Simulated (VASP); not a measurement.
# Si3N4 (P6_3/m) in VASP: further runs

Runs on Si3N4. Level: PBE. Tasks: single point.

Program: VASP 6.6.1. These are calculated values, not measurements. Logs are shortened: lines on timing, memory, paths and dates and some standing lists are left out, and cuts for length are marked.

## (1) The cell of the first run

Symmetry: P6_3/m, No. 176, hexagonal system. The conventional cell has a = 7.617 Å, b = 7.617 Å, c = 2.943 Å, α = 90.00°, β = 90.00°, γ = 120.00°. Within 2.3 Å of Si (site symmetry m) lie 4 N at 1.74 to 1.75 Å. N (site symmetry -6) has 3 Si at 1.74 Å within 2.3 Å. Within 2.3 Å of N (site symmetry m) lie 3 Si at 1.74 to 1.75 Å.

## (2) Single point, PBE (z stretched by +1 %, then relaxed in part)

INCAR reads:

```
  PREC = Accurate
  ENCUT = 520
  EDIFF = 1E-6
  ISMEAR = -1
  SIGMA = 0.02
  LREAL = F
  LASPH = T
  NELM = 80
  ALGO = Normal
  ISIF = 2
  LWAVE = F
  LCHARG = T
  GGA = PE
  LELF = T
  LVHAR = T
  NBANDS = 45
```

KPOINTS reads:

```
Automatic mesh
0
Gamma
  4 4 9
```

POSCAR reads:

```
Si3N4
1.0
    7.6170000000      0.0000000000      0.0000000000
   -3.8085000000      6.5965155006      0.0000000000
    0.0000000000      0.0000000000      2.9425340000
Si N
6 8
Direct
    0.1743973659      0.7687485913      0.2500000000
    0.4056487746      0.1743973659      0.7500000000
    0.2312514087      0.4056487746      0.2500000000
    0.8256026341      0.2312514087      0.7500000000
    0.5943512254      0.8256026341      0.2500000000
    0.7687485913      0.5943512254      0.7500000000
    0.3333333333      0.6666666667      0.2500000000
    0.6666666667      0.3333333333      0.7500000000
    0.3299102904      0.0312030053      0.2500000000
    0.2987072852      0.3299102904      0.7500000000
    0.9687969947      0.2987072852      0.2500000000
    0.6700897096      0.9687969947      0.7500000000
    0.7012927148      0.6700897096      0.2500000000
    0.0312030053      0.7012927148      0.7500000000
```

Potentials or basis: VASP PAW PBE potentials, release 64 (Si, N).

The run is started by

```bash
$ cat potpaw_PBE.64/Si/POTCAR potpaw_PBE.64/N/POTCAR > POTCAR
$ mpirun -np 1 vasp_std > vasp.out
```

OUTCAR:

```text
PREC = Accurate
   ENCUT = 520
   EDIFF = 1E-6
   ISMEAR = -1
   LREAL = F
   LASPH = T
   NELM = 80
   ISIF = 2
   GGA = PE

 ion  position               nearest neighbor table
   1  0.174  0.769  0.250-   7 1.74   9 1.74  14 1.75  14 1.75   3 3.01   5 3.01   2 3.06   2 3.06
                             6 3.06   6 3.06
   2  0.406  0.174  0.750-   8 1.74  10 1.74   9 1.75   9 1.75   6 3.01   4 3.01   1 3.06   1 3.06
                             3 3.06   3 3.06
   3  0.231  0.406  0.250-   7 1.74  11 1.74  10 1.75  10 1.75   5 3.01   1 3.01   2 3.06   2 3.06
                             4 3.06   4 3.06
   4  0.826  0.231  0.750-   8 1.74  12 1.74  11 1.75  11 1.75   6 3.01   2 3.01   5 3.06   5 3.06
                             3 3.06   3 3.06
   5  0.594  0.826  0.250-   7 1.74  13 1.74  12 1.75  12 1.75   3 3.01   1 3.01   4 3.06   4 3.06
                             6 3.06   6 3.06
   6  0.769  0.594  0.750-   8 1.74  14 1.74  13 1.75  13 1.75   2 3.01   4 3.01   5 3.06   5 3.06
                             1 3.06   1 3.06
   7  0.333  0.667  0.250-   1 1.74   5 1.74   3 1.74
   8  0.667  0.333  0.750-   4 1.74   2 1.74   6 1.74
   9  0.330  0.031  0.250-   1 1.74   2 1.75   2 1.75
  10  0.299  0.330  0.750-   2 1.74   3 1.75   3 1.75
  11  0.969  0.299  0.250-   3 1.74   4 1.75   4 1.75
  12  0.670  0.969  0.750-   4 1.74   5 1.75   5 1.75
  13  0.701  0.670  0.250-   5 1.74   6 1.75   6 1.75
  14  0.031  0.701  0.750-   6 1.74   1 1.75   1 1.75

  LATTYP: Found a hexagonal cell.
 ALAT       =     7.6170000000
 C/A-ratio  =     0.3863114087

  Lattice vectors:

 A1 = (   7.6170000000,   0.0000000000,   0.0000000000)
 A2 = (  -3.8085000000,   6.5965155006,   0.0000000000)
 A3 = (   0.0000000000,   0.0000000000,   2.9425340000)

Analysis of symmetry for initial positions (statically):
=====================================================================
 Subroutine PRICEL returns:
 Original cell was already a primitive cell.

 Routine SETGRP: Setting up the symmetry group for a
 hexagonal supercell.

 Subroutine GETGRP returns: Found 12 space group operations
 (whereof  6 operations were pure point group operations)
 out of a pool of 24 trial point group operations.

The static configuration has the point symmetry S_6 .
 The point group associated with its full space group is C_6h.

Analysis of symmetry for dynamics (positions and initial velocities):
=====================================================================
 Subroutine PRICEL returns:
 Original cell was already a primitive cell.

 Routine SETGRP: Setting up the symmetry group for a
 hexagonal supercell.

 Subroutine GETGRP returns: Found 12 space group operations
 (whereof  6 operations were pure point group operations)
 out of a pool of 24 trial point group operations.

The dynamic configuration has the point symmetry S_6 .
 The point group associated with its full space group is C_6h.

 Subroutine INISYM returns: Found 12 space group operations
 (whereof  6 operations are pure point group operations),
 and found     1 'primitive' translations

----------------------------------------------------------------------------------------

                                     Primitive cell

  volume of cell :     147.8496

  direct lattice vectors                    reciprocal lattice vectors
     7.617000000  0.000000000  0.000000000     0.131285283  0.075797593  0.000000000
    -3.808500000  6.596515501  0.000000000     0.000000000  0.151595187  0.000000000
     0.000000000  0.000000000  2.942534000     0.000000000  0.000000000  0.339843142

  length of vectors
     7.617000000  7.617000000  2.942534000     0.151595187  0.151595187  0.339843142

  position of ions in fractional coordinates (direct lattice)
     0.174397366  0.768748591  0.250000000
[... 30 lines left out ...]

----------------------------------------------------------------------------------------

 KPOINTS: Automatic mesh

Automatic generation of k-mesh.
 Grid dimensions read from file:
 generate k-points for:    4    4    9

 Generating k-lattice:

  Cartesian coordinates                     Fractional coordinates (reciprocal lattice)
     0.032821321  0.018949398  0.000000000     0.250000000  0.000000000  0.000000000
     0.000000000  0.037898797  0.000000000     0.000000000  0.250000000  0.000000000
     0.000000000  0.000000000  0.037760349     0.000000000  0.000000000  0.111111111

  Length of vectors
     0.037898797  0.037898797  0.037760349

  Shift w.r.t. Gamma in fractional coordinates (k-lattice)
     0.000000000  0.000000000  0.000000000

 Subroutine IBZKPT returns following result:
 ===========================================

 Found     20 irreducible k-points:

 Following reciprocal coordinates:
            Coordinates               Weight
  0.000000  0.000000  0.000000      1.000000
  0.250000  0.000000  0.000000      6.000000
  0.500000  0.000000  0.000000      3.000000
  0.250000  0.250000  0.000000      6.000000
  0.000000  0.000000  0.111111      2.000000
  0.250000  0.000000  0.111111     12.000000
[... 12 lines left out ...]
  0.500000  0.000000  0.444444      6.000000
  0.250000  0.250000  0.444444     12.000000
   k-points           NKPTS =     20   k-points in BZ     NKDIM =     20   number of bands    NBANDS=     45
   number of dos      NEDOS =    301   number of ions     NIONS =     14
   total plane-waves  NPLWV =  86400
   dimension x,y,z NGX =    60 NGY =   60 NGZ =   24
   dimension x,y,z NGXF=   120 NGYF=  120 NGZF=   48
   ions per type =               6   8
   NGX,Y,Z   is equivalent  to a cutoff of  13.10, 13.10, 13.56 a.u.
   NGXF,Y,Z  is equivalent  to a cutoff of  26.19, 26.19, 27.12 a.u.
 SYSTEM =  unknown system
   PREC   = accura    normal or accurate (medium, high low for compatibility)
   ISTART =      0    job   : 0-new  1-cont  2-samecut
   ICHARG =      2    charge: 1-file 2-atom 10-const
   ISPIN  =      1    spin polarized calculation?
   LNONCOLLINEAR =      F non collinear calculations
   LSORBIT =      F    spin-orbit coupling
   LASPH  =      T    aspherical Exc in radial PAW
   ENCUT  =  520.0 eV  38.22 Ry    6.18 a.u.  14.16 14.16  5.47*2*pi/ulx,y,z
   NELM   =     80;   NELMIN=  2; NELMDL= -5     # of ELM steps
   EDIFF  = 0.1E-05   stopping-criterion for ELM
   LREAL  =      F    real-space projection
   EDIFFG = 0.1E-04   stopping-criterion for IOM
   NSW    =      0    number of steps for IOM
   IBRION =     -1    ionic relax: 0-MD 1-quasi-New 2-CG
   NFREE  =      0    steps in history (QN), initial steepest desc. (CG)
   ISIF   =      2    stress and relaxation
   ISYM   =      2    0-nonsym 1-usesym 2-fastsym
   POTIM  = 0.5000    time-step for ionic-motion
   TEBEG  =    0.0;   TEEND  =   0.0 temperature during run
   PSTRESS=    0.0 pullay stress
   NELECT =      64.0000    total number of electrons
   NUPDOWN=      -1.0000    fix difference up-down
   EMIN   =  10.00;   EMAX   =-10.00  energy-range for DOS
   EFERMI =   0.00;   METHOD = LEGACY
   ISMEAR =    -1;   SIGMA  =   0.02  broadening in eV -4-tet -1-fermi 0-gaus
   EFERMI_NEDOS =   21; number of points for ismear=-14 and -15
   IALGO  =     38    algorithm
   IMIX   =      4    mixing-type and parameters
     AMIX     =   0.40;   BMIX     =  1.00
     AMIX_MAG =   1.60;   BMIX_MAG =  1.00
  volume/ion in A,a.u.               =      10.56        71.27
  Fermi-wavevector in a.u.,A,eV,Ry     =   1.238402  2.340240 20.866416  1.533638
  Thomas-Fermi vector in A             =   2.372928
   LORBIT       =      0    0 simple, 1 ext, 2 COOP (PROOUT), +10 PAW based schemes
   GGA     = PE    functional components
   LHFCALC =     F    Hartree Fock is set to
   AEXX    =    0.0000 exact exchange contribution
   IVDW    =     0    specifies the selected vdW correction
   LEPSILON=     F    determine dielectric tensor
   LRPA    =     F    only Hartree local field effects (RPA)
 non-spin polarized calculation
  energy-cutoff  :      520.00
  volume of cell :      147.85
 maximum number of plane-waves:      4010
 NGX is ok and might be reduce to    60

 number of electron      63.9999997 magnetization

 Free energy of the ion-electron system (eV)
  ---------------------------------------------------
  ext. energy  EPLUGINS =         0.00000000
  ---------------------------------------------------
  free energy    TOTEN  =      -114.52415804 eV

  energy without entropy =     -114.52415804  energy(sigma->0) =     -114.52415804

 E-fermi :   7.0296     XC(G=0): -10.7417

 val. band max:        6.6031208653   @ k =   0.0000   0.0000   0.2222
 cond. band min:      10.7085025954   @ k =   0.0000   0.0000   0.0000
 fundamental gap:      4.1053817301
 Fermi energy:         7.0296170880

 k-point     1 :       0.0000    0.0000    0.0000
  band No.  band energies     occupation
      1     -11.4945      2.00000
      2     -10.0461      2.00000
      3     -10.0461      2.00000
      4      -9.4227      2.00000
      5      -9.2679      2.00000
      6      -9.2679      2.00000
[... 929 lines left out ...]
     43      14.2223      0.00000
     44      14.3489      0.00000
 [bands above 44 left out]

------------------------ aborting loop because EDIFF is reached ----------------------------------------

  FORCE on cell =-STRESS in cart. coord.  units (eV):
  Direction    XX          YY          ZZ          XY          YZ          ZX
  --------------------------------------------------------------------------------------
  -------------------------------------------------------------------------------------
  Total        2.5513429      2.5513429     -1.7450396      0.0000000     -0.0000000      0.0000000
  in kB       27.6477234     27.6477234    -18.9101880      0.0000005     -0.0000000      0.0000000
  external PRESSURE =      12.1284196 kB  Pullay stress =       0.0000000 kB

 VOLUME and BASIS-vectors are now :
 -----------------------------------------------------------------------------
  energy-cutoff  :      520.00
  volume of cell :      147.85
      direct lattice vectors                 reciprocal lattice vectors
     7.617000000  0.000000000  0.000000000     0.131285283  0.075797593  0.000000000
    -3.808500000  6.596515501  0.000000000     0.000000000  0.151595187  0.000000000
     0.000000000  0.000000000  2.942534000     0.000000000  0.000000000  0.339843142

 POSITION                                       TOTAL-FORCE (eV/Angst)
 -----------------------------------------------------------------------------------
     -1.59939      5.07106      0.73563        -0.006579     -0.011143     -0.000000
      2.42563      1.15041      2.20690         0.006361     -0.011269     -0.000000
      0.21653      2.67587      0.73563         0.012940     -0.000126     -0.000000
      5.40789      1.52545      2.20690         0.006579      0.011143     -0.000000
      1.38287      5.44610      0.73563        -0.006361      0.011269     -0.000000
      3.59197      3.92065      2.20690        -0.012940      0.000126      0.000000
     -0.00000      4.39768      0.73563        -0.000000     -0.000000     -0.000000
      3.80850      2.19884      2.20690        -0.000000      0.000000      0.000000
      2.39409      0.20583      0.73563        -0.002879      0.009904      0.000000
      1.01879      2.17626      2.20690        -0.010017      0.002459      0.000000
      6.24170      1.97043      0.73563        -0.007138     -0.007446     -0.000000
      1.41441      6.39068      2.20690         0.002879     -0.009904     -0.000000
      2.78971      4.42026      0.73563         0.010017     -0.002459      0.000000
     -2.43320      4.62609      2.20690         0.007138      0.007446     -0.000000
 -----------------------------------------------------------------------------------
    total drift:                               -0.000000     -0.000000     -0.000000

  FREE ENERGIE OF THE ION-ELECTRON SYSTEM (eV)
  ---------------------------------------------------
  free  energy   TOTEN  =      -114.5241580386 eV

  energy  without entropy=     -114.5241580386  energy(sigma->0) =     -114.52415804
```

It took 2.4 min on 1 thread of Intel Xeon 8481C, shared host; peak memory 0.31 GiB.

What came out:

```
Free energy            : -114.5242 eV
Pressure               : 1.2 GPa
Largest force          : 0.013 eV/Å
Band gap on the k mesh : 4.11 eV (least direct gap 4.35 eV)
```

Forces on the atoms (eV/Å):
```
Si  -0.007 -0.011  0.000
Si   0.006 -0.011  0.000
Si   0.013  0.000  0.000
Si   0.007  0.011  0.000
Si  -0.006  0.011  0.000
Si  -0.013  0.000  0.000
N    0.000  0.000  0.000
N    0.000  0.000  0.000
N   -0.003  0.010  0.000
N   -0.010  0.002  0.000
N   -0.007 -0.007  0.000
N    0.003 -0.010  0.000
N    0.010 -0.002  0.000
N    0.007  0.007  0.000
```

Stress tensor (GPa, compression positive):
```
 2.76  0.00  0.00
 0.00  2.76  0.00
 0.00  0.00 -1.89
```

Levels at points of the mesh, in eV from the valence-band top:
| k point | band 29 | band 30 | band 31 | band 32 | band 33 | band 34 | band 35 | band 36 |
| --- | --- | --- | --- | --- | --- | --- | --- | --- |
| (0.00, 0.00, 0.00) | -1.24 | -0.51 | -0.36 | -0.25 | 4.11 | 4.59 | 4.69 | 4.69 |
| (0.50, 0.00, 0.00) | -1.31 | -0.74 | -0.38 | -0.30 | 4.46 | 4.51 | 4.65 | 5.10 |

Caveat: the cell differs from its parent crystal (z stretched by +1 %, then relaxed in part). A k mesh can miss the band edges.

(Continued in part 2 of 3.)
